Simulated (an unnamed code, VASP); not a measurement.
# EuYS3 in VASP and in the unnamed code

Contents of INCAR:

```
  PREC = Accurate
  ENCUT = 520
  EDIFF = 1E-7
  ISMEAR = 0
  SIGMA = 0.1
  LREAL = F
  LASPH = T
  NELM = 150
  ALGO = Normal
  ISIF = 2
  LWAVE = F
  LCHARG = F
  ISPIN = 2
  MAGMOM = 0 7 0 0 0
  LORBIT = 11
  LMAXMIX = 6
  GGA = PE
  NBANDS = 35
```

File KPOINTS:

```
regular mesh
0
Gamma
  4 4 4
```

Contents of POSCAR:

```
EuYS3
1.0
    4.4974755400      0.0000000000      0.0000000000
    0.0000000000      4.4974755400      0.0000000000
    0.0000000000      0.0000000000      4.4974755400
Y Eu S
1 1 3
Direct
    0.0000000000      0.0000000000      0.0000000000
    0.5000000000      0.5000000000      0.5000000000
    0.5000000000      0.0000000000      0.0000000000
    0.0000000000      0.5000000000      0.0000000000
    0.0000000000      0.0000000000      0.5000000000
```

Input for the unnamed code:

```yaml
crystal:
  lattice:
    - [4.49747554, 0.0, 0.0]
    - [0.0, 4.49747554, 0.0]
    - [0.0, 0.0, 4.49747554]
  atoms:
    - { symbol: "Y", position: [0.0, 0.0, 0.0] }
    - { symbol: Eu, position: [0.5, 0.5, 0.5], spin: 7.0 }
    - { symbol: S, position: [0.5, 0.0, 0.0] }
    - { symbol: S, position: [0.0, 0.5, 0.0] }
    - { symbol: S, position: [0.0, 0.0, 0.5] }
basis:
  ecutwfc: 420
kpoints:
  mp_grid: { grid: [4, 4, 4] }
hamiltonian:
  xc: pbe
scf:
  occupations: { method: gaussian, width: 0.1 }
  lower_state_search: "off"
output:
  forces: true
  stress: true
  eigenvalues: true
  populations: true
magnetization:
  spin_polarized: true
```

Alike in both runs: task single point; functional PBE; k mesh 4 × 4 × 4; occupations gaussian, width 0.1 eV; collinear spin.

|  | VASP | unnamed code |
| --- | --- | --- |
| version | VASP 6.6.1 | unnamed code |
| potentials or method | VASP PAW PBE potentials, release 64 (Y_sv, Eu, S) | scalar-relativistic, plane waves, PAW |
| plane-wave cutoff (eV) | 520 | 420 |
| valence electrons in the cell | 46 | 46 |

|  | VASP | unnamed code | unnamed code less VASP |
| --- | --- | --- | --- |
| gap on the k mesh at the Fermi level (eV) | none | none | - |
| net moment per atom (μB) | 1.32 | 1.32 | +0.001 |
| size of the moment on the site where the two differ most (μB) | 6.48 | 6.68 | +0.203 |

Site moments also hang on the region over which each program counts them. A gap of «none» marks a metal or a gap that the smearing closes.

Neither program's run includes spin-orbit coupling.

Run times:

|  | VASP | unnamed code |
| --- | --- | --- |
| wall time | not given | 11 s |
| run on | 1 core | 1 thread |
| processor | Intel Xeon 8259CL | Arm Neoverse V1 |
| launch command | `mpirun -np 1 vasp_std > vasp.out` | `dft run input.yaml --threads 1 --pin off --max-ram 2048MiB --backend cpu --events-out ev --progress --plain --runs-dir out` |

Each run was timed once on a shared host, so it is rough. A time includes anything else that the run computed. The unnamed code was a development build.
